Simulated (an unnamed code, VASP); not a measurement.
Two plane-wave programs on Ta4O

The input INCAR:

```
PREC     = Accurate       # precision mode
ENCUT    = 600            # plane-wave cutoff, eV
EDIFF    = 1E-7           # SCF threshold, eV
ISMEAR   = 0              # smearing method
SIGMA    = 0.1            # smearing width, eV
LREAL    = F              # projectors in reciprocal space
LASPH    = T              # aspherical terms in the spheres
NELM     = 80             # most SCF steps
ALGO     = Normal         # electronic algorithm
ISIF     = 3              # what is computed and relaxed
LWAVE    = F              # write WAVECAR
LCHARG   = F              # write CHGCAR
GGA      = PE             # functional
IBRION   = 2              # ionic algorithm
NSW      = 90             # ionic steps
EDIFFG   = -0.04          # ionic threshold
```

KPOINTS

```
regular mesh
0
Gamma
  6 6 4
```

POSCAR

```
Ta4O
1.0
    4.6653089000      0.0000000000      0.0000000000
   -2.3326544500      4.0402760200      0.0000000000
    0.0000000000      0.0000000000      4.3679080700
Ta O
4 1
Direct
    0.1579469900      0.8420530100      0.5000000000
    0.1579469900      0.3158939800      0.5000000000
    0.6841060200      0.8420530100      0.5000000000
    0.0000000000      0.0000000000      0.0000000000
    0.3333333300      0.6666666700      0.0000000000
```

Input for the unnamed code:

```yaml
crystal:
  lattice:
    - [4.6653089, 0.0, 0.0]
    - [-2.33265445, 4.04027602, 0.0]
    - [0.0, 0.0, 4.36790807]
  atoms:
    - { symbol: Ta, position: [0.15794699, 0.84205301, 0.5] }
    - { symbol: Ta, position: [0.15794699, 0.31589398, 0.5] }
    - { symbol: Ta, position: [0.68410602, 0.84205301, 0.5] }
    - { symbol: Ta, position: [0.0, 0.0, 0.0] }
    - { symbol: O, position: [0.33333333, 0.66666667, 0.0] }
basis:
  ecutwfc: 420
kpoints:
  mp_grid: { grid: [6, 6, 4] }
hamiltonian:
  xc: pbe
scf:
  occupations: { method: gaussian, width: 0.1 }
  lower_state_search: "off"
output:
  forces: true
  stress: true
  eigenvalues: true
relax:
  adjacent_minimum: "off"
  f_tol: 0.04
  max_steps: 70
  cell: { stress_tol: 0.4 }
```

Alike in both runs: task relaxation of cell and atoms; functional PBE; k mesh 6 × 6 × 4; occupations gaussian, width 0.1 eV; no spin polarisation.

|  | VASP | unnamed code |
| --- | --- | --- |
| version | VASP 6.6.1 | unnamed code |
| potentials or method | VASP PAW PBE potentials, release 64 (Ta_pv, O), cutoff 600 eV | scalar-relativistic, plane waves, PAW |
| valence electrons in the cell | 50 | 58 |

```csv
,VASP,unnamed code,unnamed code less VASP
"gap on the k mesh at the Fermi level, each at its own relaxed structure (eV)",none,none,-
relaxed volume (Å³/atom),23.15,23.11,-0.040
relaxed length of the cell vector where the two differ most in proportion (Å),5.473,5.469,-0.0039
```

A gap of «none» marks a metal or a gap that the smearing closes. VASP's potentials hold 50 valence electrons a cell and the unnamed code's 58, so a difference there can come from the potentials and not from the codes.

Neither program's run includes spin-orbit coupling. Noted on VASP's run: the volume moved by over 15 %.

Time and hardware:

|  | unnamed code | VASP |
| --- | --- | --- |
| wall time | 26 s | not given |
| run on | 1 thread | 1 core |
| processor | AMD EPYC 9R45 (Zen 5) | Intel Xeon 6975P-C (Granite Rapids) |
| launch command | `dft run input.yaml --threads 1 --pin off --max-ram 2560MiB --backend cpu --events-out ev --progress --plain --runs-dir out` | `mpirun -np 1 vasp_std > vasp.out` |

Each time is that of a single run on a shared host, so it is rough. The unnamed code's time covers its whole relaxation, of 11 steps. The unnamed code was a development build.
